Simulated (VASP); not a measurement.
The system is Zn2S.

```
Zn S
1.0
     4.25332    0.00000    0.00000
    -2.12666    3.68349    0.00000
     0.00000    0.00000    3.05016
Zn S
2 1
Direct
  0.33333 0.66667 0.47830
  0.66667 0.33333 0.52170
  0.00000 0.00000 0.00000
```

- Program: VASP 6.6.1
- Task: relaxation of cell and atoms
- Functional: PBE
- Potentials or basis: VASP PAW PBE potentials, release 64 (Zn, S)
- Cutoff: 500 eV
- k mesh: 6 × 6 × 6
- Occupations: gaussian, width 0.1 eV
- Spin: no spin polarisation

At the start: pressure 7.4 GPa; volume 15.93 Å³/atom.

Question: How do energy, volume and symmetry change on relaxing?

Answer: Over 35 steps the energy falls by 594.9 meV/atom and the volume is 17.07 Å³/atom (+7.2 %); space group P-3m1 (No. 164, to 0.1 Å) before and after.

The path:
| step | energy change (eV) | largest force (eV/Å) | pressure (GPa) | volume (Å³) |
| --- | --- | --- | --- | --- |
| 1 | 0.0000 | 0.1585 | 7.43 | 47.79 |
| 2 | -0.1591 | 0.1527 | 0.03 | 53.06 |
| 3 | -0.1671 | 0.1557 | -2.54 | 55.75 |
| 4 | -0.2841 | 0.2164 | -3.65 | 57.82 |
| 5 | -0.3047 | 0.2516 | -3.99 | 58.74 |
| 6 | -0.3819 | 0.3546 | -0.36 | 54.85 |
| 7 | -0.3836 | 0.3744 | 0.35 | 54.24 |
| 8 | -0.3992 | 0.4320 | 0.42 | 54.15 |
| 9 | -0.4593 | 0.5819 | 0.52 | 53.89 |
| 10 | -0.6256 | 0.7596 | 0.53 | 53.36 |
| 11 | -0.9847 | 0.4672 | 0.89 | 52.29 |
| 12 | -0.5265 | 1.4754 | 12.11 | 50.11 |
| 13 | -1.0735 | 0.0306 | 2.03 | 51.74 |
| 14 | -1.0746 | 0.1093 | 2.26 | 51.66 |
| 15 | -1.0827 | 0.1677 | 2.28 | 51.73 |
| 16 | -1.0976 | 0.3488 | 2.47 | 51.93 |
| 17 | -1.0880 | 0.6794 | 3.45 | 52.30 |
| 18 | -1.0990 | 0.4714 | 2.76 | 52.06 |
| 19 | -1.1205 | 0.4713 | 2.42 | 52.38 |
| 20 | -1.1847 | 0.4679 | 1.36 | 53.35 |
| 21 | -1.2995 | 0.4719 | -0.67 | 55.25 |
| 22 | -1.4318 | 0.4302 | -4.27 | 58.97 |
| 23 | -1.4938 | 0.4487 | -4.36 | 58.57 |
| 24 | -1.6180 | 0.4574 | -4.91 | 57.22 |
| 25 | -1.6331 | 0.4763 | -5.33 | 56.57 |
| 26 | -1.7085 | 0.5549 | -2.67 | 53.94 |
| 27 | -1.7376 | 0.6216 | 0.38 | 51.57 |
| 28 | -1.7382 | 0.6331 | 0.98 | 51.15 |
| 29 | -1.7609 | 0.4545 | 0.78 | 51.03 |
| 30 | -1.7829 | 0.0359 | 0.48 | 50.72 |
| 31 | -1.7831 | 0.0016 | 0.50 | 50.74 |
| 32 | -1.7843 | 0.0016 | 0.04 | 51.08 |
| 33 | -1.7843 | 0.0017 | -0.37 | 51.40 |
| 34 | -1.7844 | 0.0017 | -0.22 | 51.28 |
| 35 | -1.7847 | 0.0107 | 0.02 | 51.22 |

Final structure:
```yaml
crystal:
  lattice:
    - [3.57563, 0.00000, 0.00000]
    - [-1.78781, 3.09659, 0.00000]
    - [0.00000, 0.00000, 4.62608]
  atoms:
    - { symbol: Zn, position: [0.33333, 0.66667, 0.30859] }
    - { symbol: Zn, position: [0.66667, 0.33333, 0.69141] }
    - { symbol: S, position: [0.00000, 0.00000, 0.00000] }
```

Caveat: a cell axis changed by over 15 % at a fixed basis, so the end point is rough.

Timing: the PBE cell relaxation behind this (3 atoms in its input) took 14 min (wall time) on one MPI rank of Intel Xeon 8259CL. Command: `mpirun -np 1 vasp_std > vasp.out`. The host was shared with other jobs.
